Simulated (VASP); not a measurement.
Write the native input for VASP 6.6.1 that does the following.

- Task: single point
- Functional: PBE
- Potentials or basis: VASP PAW PBE potentials, release 64 (Pb_d)
- Cutoff: 520 eV
- k mesh: 12 × 8 × 1
- Occupations: fermi-dirac, width 0.1 eV
- Spin: no spin polarisation
- Dipole correction: no
- Further INCAR settings: ALGO = Normal; EDIFF = 1e-06; NBANDS = 58

The structure of Pb lies in POSCAR:

```
Pb
1.0
    3.5634551255      0.0000000000      0.0000000000
    0.0000000000      5.0394865674      0.0000000000
    0.0000000000      0.0000000000     26.6904000000
Pb
7
Direct
    0.0000000000      0.0000000000      0.3099304599
    0.5000000000      0.5000000000      0.3636526769
    0.0000000000      0.0000000000      0.4338071347
    0.5000000000      0.5000000000      0.4999999999
    0.0000000000      0.0000000000      0.5661928654
    0.5000000000      0.5000000000      0.6363473226
    0.0000000000      0.0000000000      0.6900695405
```

One way to write it, as run:

INCAR

```
PREC = Accurate ; ENCUT = 520
EDIFF = 1E-6 ; ISMEAR = -1
SIGMA = 0.1 ; LREAL = F
LASPH = T ; NELM = 60
ALGO = Normal ; ISIF = 2
LWAVE = F ; LCHARG = F
GGA = PE ; NBANDS = 58
```

KPOINTS

```
Automatic mesh
0
Gamma
  12 8 1
```

Potentials or basis: VASP PAW PBE potentials, release 64 (Pb_d).

Command:

```sh
$ cat potpaw_PBE.64/Pb_d/POTCAR > POTCAR
$ mpirun -np 1 vasp_std > vasp.out
```

Results of the run:

* Largest force: 0.005 eV/Å
* Band gap on the k mesh: zero (bands 49 and 50 overlap by 2.60 eV)

Caveat: there is no dipole correction, which matters where the two faces differ; spin-orbit coupling is left out, which moves the levels of the heavy elements.

Wall time 13 min on 1 thread of Intel(R) Xeon(R) 6975P-C (Granite Rapids) (shared host), peak memory 0.94 GiB.
